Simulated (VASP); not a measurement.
Write the native input for VASP 6.6.1 that does the following.

| Item | Value |
| --- | --- |
| Task | electric field gradients |
| Functional | PBE |
| Potentials or basis | VASP PAW PBE potentials, release 64 (Al, O) |
| Cutoff | 520 eV |
| k mesh | 5 × 5 × 3 |
| Occupations | fermi-dirac, width 0.02 eV |
| Spin | no spin polarisation |
| Dipole correction | no |
| Further INCAR settings | LREAL = Auto; ALGO = Normal; EDIFF = 1e-08; NBANDS = 78 |

The structure of Al2O3 lies in POSCAR:

```
Al2O3
1.0
    5.5469954765      0.0000000000      0.0000000000
    2.7649812769      4.8205526241      0.0000000000
    1.4136868422      1.1937782997      9.0546812573
Al O
10 15
Direct
    0.6687212800      0.7463150500      0.1229048700
    0.0826428100      0.0117532800      0.0147231500
    0.0136150600      0.0382819400      0.3101604900
    0.9973478000      0.5199445100      0.3303247200
    0.1172590100      0.1272154200      0.6308585800
    0.0995121000      0.5721923900      0.8235491600
    0.7784834900      0.8233139400      0.5573463000
    0.4879825000      0.4798205600      0.4952718100
    0.5943829600      0.5686926300      0.8253001700
    0.5889256600      0.0883254600      0.8211430900
    0.3134426300      0.9003395100      0.1700106200
    0.1416510200      0.6728204800      0.4313012800
    0.8896602100      0.8543966600      0.1864839500
    0.8797460500      0.3936463500      0.2010898200
    0.1484984700      0.1738836400      0.4348952400
    0.9340386300      0.9282229100      0.6907443000
    0.9301736200      0.4734079000      0.6908998200
    0.6859772800      0.1495906700      0.4370718700
    0.6729745000      0.6636122500      0.4430130800
    0.7527949900      0.2145215200      0.9243561300
    0.4473526700      0.4400131300      0.6963682600
    0.4673747900      0.9336135700      0.6895241500
    0.7397935200      0.7277263000      0.9265507400
    0.2445322100      0.2189028000      0.9154060600
    0.2531167200      0.7094481600      0.9207023600
```

One way to write it, as run:

INCAR

```
PREC = Accurate
ENCUT = 520
EDIFF = 1E-8
ISMEAR = -1
SIGMA = 0.02
LREAL = Auto
LASPH = True
NELM = 100
ALGO = Normal
ISIF = 2
LWAVE = False
LCHARG = False
GGA = PE
LEFG = True
NBANDS = 78
```

KPOINTS

```
regular mesh
0
Gamma
  5 5 3
```

Potentials or basis: VASP PAW PBE potentials, release 64 (Al, O).

Command:

```console
$ cat potpaw_PBE.64/Al/POTCAR potpaw_PBE.64/O/POTCAR > POTCAR
$ mpirun -np 1 vasp_std > vasp.out
```

It gave:

The pressure is 6.9 GPa. The largest force is 0.252 eV/Å. The band gap on the k mesh is 4.33 eV and the largest electric field gradient by atom is Al -29.0, -18.9, -17.2, +30.3, +3.2, +22.5, +18.1, +19.2, -15.2, -10.9; O -60.1, +26.1, -52.5, -51.5, -60.8, +32.5, +35.7, -56.8, -50.3, -56.2, +34.3, +32.1, +27.5, -57.5, -52.8 V/Å².

Caveat: the cell stands under pressure; without QUAD_EFG the Cq values of the log hold for a quadrupole moment of 1 mb, not for the nuclei; an odd mesh through Γ misses points on the zone boundary, where band edges can lie.

Run time: 14 min on 1 thread of Intel(R) Xeon(R) Platinum 8559C (Emerald Rapids), with other jobs on the host, peak memory 0.59 GiB.
